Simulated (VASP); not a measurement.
Write the native input for VASP 6.6.1 that does the following.

| Item | Value |
| --- | --- |
| Task | relaxation of cell and atoms |
| Functional | LDA |
| Potentials or basis | VASP PAW LDA potentials, release 64 (Cu_sv_GW) |
| Cutoff | 820 eV |
| k mesh | 16 × 16 × 16 |
| Occupations | fermi-dirac, width 0.05 eV |
| Spin | no spin polarisation |
| Dipole correction | no |
| Further INCAR settings | ALGO = Normal; EDIFF = 1e-07; IBRION = 2; EDIFFG = -0.005; NSW = 100; ISIF = 3 |

The structure of Cu lies in POSCAR:

```
Cu
1.0
   -1.4698188270      1.4698188270      1.3801589208
    1.4698188270     -1.4698188270      1.3801589208
    1.4698188270      1.4698188270     -1.3801589208
Cu
1
Direct
    0.0000000000      0.0000000000      0.0000000000
```

These files were run (other wordings do the same):

INCAR

```
SYSTEM = Cu
PREC     = Accurate       ! precision mode
ENCUT    = 820            ! plane-wave cutoff, eV
EDIFF    = 1E-7           ! SCF threshold, eV
ISMEAR   = -1             ! smearing method
SIGMA    = 0.05           ! smearing width, eV
LREAL    = .False.        ! projectors in reciprocal space
LASPH    = .True.         ! aspherical terms in the spheres
NELM     = 120            ! most SCF steps
ALGO     = Normal         ! electronic algorithm
ISIF     = 3              ! what is computed and relaxed
LWAVE    = .False.        ! write WAVECAR
LCHARG   = .False.        ! write CHGCAR
IBRION   = 2              ! ionic algorithm
NSW      = 100            ! ionic steps
EDIFFG   = -0.005         ! ionic threshold
GGA_COMPAT= .False.      
NELMIN   = 4
```

KPOINTS

```
Automatic mesh
0
Gamma
  16 16 16
  0 0 0
```

Potentials or basis: VASP PAW LDA potentials, release 64 (Cu_sv_GW).

Command:

```sh
$ cat potpaw_LDA.64/Cu_sv_GW/POTCAR > POTCAR
$ mpirun -np 1 vasp_std > vasp.out
```

Results of the run:

```json
{
 "Relaxed volume": "10.93 Å³/atom",
 "Relaxed cell": "a = 2.426 Å, b = 2.426 Å, c = 2.426 Å, α = 107.10°, β = 107.10°, γ = 114.34°",
 "Space group after relaxing (to 0.1 Å)": "I4/mmm (No. 139)",
 "Energy gained by relaxing": "47.5 meV/atom",
 "Ionic steps": "27",
 "Pressure after relaxing": "0.0 GPa",
 "Band gap on the k mesh": "zero (an odd number of electrons rules out a gap without spin polarisation)"
}
```

Wall time 12 min on 1 thread of AMD EPYC 9R45 96-Core Processor (Zen 5) (shared host), peak memory 0.24 GiB.
